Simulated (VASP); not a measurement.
Here is a VASP 6.6.1 calculation.

The input INCAR:

```
ALGO = Normal
EDIFF = 1E-6
ENCUT = 500
GGA = PS
GGA_COMPAT = False
ISIF = 2
ISMEAR = 0
LASPH = True
LCHARG = False
LREAL = False
LWAVE = False
NBANDS = 17
NELM = 120
PREC = Accurate
SIGMA = 0.15
```

KPOINTS

```
Automatic mesh
0
Gamma
  22 22 22
  0.5 0.5 0.5
```

POSCAR

```
Al2Ru
1.0
   -1.5840890652      1.5840890652      4.2115520738
    1.5840890652     -1.5840890652      4.2115520738
    1.5840890652      1.5840890652     -4.2115520738
Al Ru
2 1
Direct
    0.6590760825      0.6590760825      0.0000000000
    0.3409239175      0.3409239175      0.0000000000
    0.0000000000      0.0000000000      0.0000000000
```

Potentials or basis: VASP PAW PBE potentials, release 64 (Al, Ru_pv).

Launch:

```sh
$ cat potpaw_PBE.64/Al/POTCAR potpaw_PBE.64/Ru_pv/POTCAR > POTCAR
$ mpirun -np 1 vasp_std > vasp.out
```

Task: Predict the largest force.

Result: 0.034 eV/Å.

Task: Estimate the band gap on the k mesh.

Result: Zero (bands 10 and 11 overlap by 0.21 eV).

Forces in eV/Å, atoms in the order of the input:
```
Al   0.000  0.000  0.034
Al   0.000  0.000 -0.034
Ru   0.000  0.000  0.000
```

Caveat: the cell stands under tension; the PAW data sets were made with another functional, which shifts forces and pressure a little.

A run of the PBEsol single point behind this (3 atoms in its input) needed 8.6 min on one MPI rank of Intel Xeon. The host was shared with other jobs.
